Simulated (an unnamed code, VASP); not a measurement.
# Two plane-wave programs on Ba

```xyz
4
Lattice="2.2783 -7.7287 0.0000 2.2783 7.7287 0.0000 0.0000 0.0000 7.2320" Properties=species:S:1:pos:R:3 pbc="T T T"
Ba    2.2783    5.7240    7.2339
Ba    2.2783   -2.0046    3.6142
Ba    2.2783   -5.7240   -0.0018
Ba    2.2783    2.0046    3.6178
```

Alike in both runs: functional PBE; k mesh 4 × 4 × 4; occupations gaussian, width 0.1 eV; no spin polarisation.

The unnamed code relaxed the structure, and its values are those at the end. VASP's run is a single point on that final structure, the one shown.

```csv
,VASP,unnamed code
version,VASP 6.6.1,unnamed code
potentials or method,"VASP PAW PBE potentials, release 64 (Ba_sv)","scalar-relativistic, plane waves, PAW"
plane-wave cutoff (eV),520,420
valence electrons in the cell,40,40
```

The unnamed code gave:

| Property | Result |
| --- | --- |
| gap on the k mesh at the Fermi level (eV) | none |
| pressure (GPa) | 0.1 |
| rms of the force components (eV/Å) | 0.012 |

Task: Estimate VASP's values.

Result: gap on the k mesh at the Fermi level (eV): none; pressure (GPa): 0.1; rms of the force components (eV/Å): 0.014.

A gap of «none» marks a metal or a gap that the smearing closes.

Spin-orbit coupling is off throughout.
